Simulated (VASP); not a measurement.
Fe, 1 atom in the cell. The structure is orthorhombic, space group Fmmm (No. 69). Conventional cell: a = 2.997 Å, b = 3.883 Å, c = 3.930 Å, α = 90.00°, β = 90.00°, γ = 90.00°. Within 3.2 Å of Fe (site symmetry mmm) lie 14 Fe at 2.45 to 3.00 Å. 

| Item | Value |
| --- | --- |
| Program | VASP 6.6.1 |
| Task | single point |
| Functional | r2SCAN |
| Potentials or basis | VASP PAW PBE potentials, release 64 (Fe) |
| Cutoff | 520 eV |
| k mesh | 14 × 14 × 14 |
| Occupations | fermi-dirac, width 0.1 eV |
| Spin | collinear spin, ferromagnetic start |
| Starting moments | [3.0] μB |
| Hubbard terms | Fe d U = 1.5 eV |
| Dipole correction | no |
| Further INCAR settings | ALGO = Normal; EDIFF = 1e-07; NBANDS = 14 |

Potentials or basis: VASP PAW PBE potentials, release 64 (Fe).

Command:

```bash
$ cat potpaw_PBE.64/Fe/POTCAR > POTCAR
$ cp INCAR.step1 INCAR
$ mpirun -np 1 vasp_std > vasp.out
$ cp INCAR.step2 INCAR
$ mpirun -np 1 vasp_std > vasp.out
```

Hardware: 1 thread of Intel(R) Xeon(R) Platinum 8259CL CPU @ 2.50GHz (Skylake/Cascade Lake) (shared host).

Problem. Estimate the wall time of this run.

Solution. Run time: 9.2 min on 1 thread of Intel(R) Xeon(R) Platinum 8259CL CPU @ 2.50GHz (Skylake/Cascade Lake) (shared host), peak memory 0.23 GiB. Counts: k points 428.
